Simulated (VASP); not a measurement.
Set up this calculation in VASP 6.6.1, as the native input.

- Task: single point
- Functional: BLYP
- Dispersion: D3(BJ)
- Potentials or basis: VASP PAW PBE potentials, release 64 (Pb_d, S)
- Cutoff: 520 eV
- k mesh: 7 × 7 × 6
- Occupations: fermi-dirac, width 0.05 eV
- Spin: no spin polarisation
- Dipole correction: no
- Further INCAR settings: ALGO = Normal; EDIFF = 1e-07; NBANDS = 28

The structure of PbS lies in POSCAR:

```
PbS
1.0
    2.1207464379     -6.1088031065      0.0000000000
    2.1207464379      6.1088031065      0.0000000000
    0.0000000000      0.0000000000      4.3632505017
Pb S
2 2
Direct
    0.1305633500      0.8694366500      0.2500000000
    0.8694366500      0.1305633500      0.7500000000
    0.3547970900      0.6452029100      0.2500000000
    0.6452029100      0.3547970900      0.7500000000
```

The input as run:

INCAR

```
AGGAC = 1.0 ; AGGAX = 1.0
ALDAC = 0.0 ; ALDAX = 1.0
ALGO = Normal ; EDIFF = 1E-7
ENCUT = 520 ; GGA = B5
ISIF = 2 ; ISMEAR = -1
IVDW = 12 ; LASPH = T
LCHARG = T ; LELF = T
LREAL = F ; LVHAR = T
LWAVE = F ; NBANDS = 28
NELM = 100 ; PREC = Accurate
SIGMA = 0.05 ; VDW_A1 = 0.4298
VDW_A2 = 4.2359 ; VDW_S6 = 1.0
VDW_S8 = 2.6996
```

KPOINTS

```
k-points
0
Gamma
  7 7 6
```

Potentials or basis: VASP PAW PBE potentials, release 64 (Pb_d, S).

Command:

```console
$ cat potpaw_PBE.64/Pb_d/POTCAR potpaw_PBE.64/S/POTCAR > POTCAR
$ mpirun -np 1 vasp_std > vasp.out
```

Results of the run:

The pressure is -2.4 GPa. The largest force is 0.075 eV/Å, the band gap on the k mesh is 1.35 eV (least direct gap 1.46 eV) and the dispersion energy per atom is -0.749 eV.

Caveat: the PAW data sets were made with another functional, which shifts forces and pressure a little; spin-orbit coupling is left out, which moves the levels of the heavy elements.

Run time: 95 s on 1 thread of Intel(R) Xeon(R) 6975P-C (Granite Rapids), on a shared host, peak memory 0.36 GiB.
